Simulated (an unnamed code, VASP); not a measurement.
**Sr2Os in VASP and in the unnamed code**

```xyz
3
Lattice="0.0000 3.6944 3.6944 3.6944 0.0000 3.6944 3.6944 3.6944 0.0000" Properties=species:S:1:pos:R:3 pbc="T T T"
Sr    5.5416    5.5416    5.5416
Sr    1.8472    1.8472    1.8472
Os    0.0000    0.0000    0.0000
```

Change from the starting cell: species swapped into the Ca2Sn type (Fm-3m, No. 225).

Alike in both runs: task relaxation of cell and atoms; functional PBE; k mesh 12 × 12 × 12; occupations gaussian, width 0.1 eV; no spin polarisation.

|  | VASP | unnamed code |
| --- | --- | --- |
| version | VASP 6.6.1 | unnamed code |
| potentials or method | VASP PAW PBE potentials, release 64 (Sr_sv, Os) | scalar-relativistic, plane waves, PAW |
| plane-wave cutoff (eV) | 600 | 420 |
| valence electrons in the cell | 28 | 36 |

VASP gave:

| Quantity | Value |
| --- | --- |
| gap on the k mesh at the Fermi level, each at its own relaxed structure (eV) | none |
| relaxed volume (Å³/atom) | 31.84 |
| relaxed length of the cell vector where the two differ most in proportion (Å) | 5.131 |

**Question.** What did the unnamed code give for the same quantities?

**Answer.** gap on the k mesh at the Fermi level, each at its own relaxed structure (eV): none; relaxed volume (Å³/atom): 31.63; relaxed length of the cell vector where the two differ most in proportion (Å): 5.120.

A gap of «none» marks a metal or a gap that the smearing closes. VASP's potentials hold 28 valence electrons a cell and the unnamed code's 36, so a difference there can come from the potentials and not from the codes.

Neither program's run includes spin-orbit coupling.

Cost of the runs:

|  | VASP | unnamed code |
| --- | --- | --- |
| wall time | not given | 43 s |
| run on | 1 core | 1 thread |
| processor | Intel Xeon 6975P-C (Granite Rapids) | Arm Neoverse V1 |
| launch command | `mpirun -np 1 vasp_std > vasp.out` | `dft run input.yaml --threads 1 --pin off --max-ram 2048MiB --backend cpu --events-out ev --progress --plain --runs-dir out` |

Each run was timed once on a host shared with other jobs, which can slow it. The unnamed code's time covers its whole relaxation, of 4 steps. The unnamed code was a development build. These times show the scale of the cost.
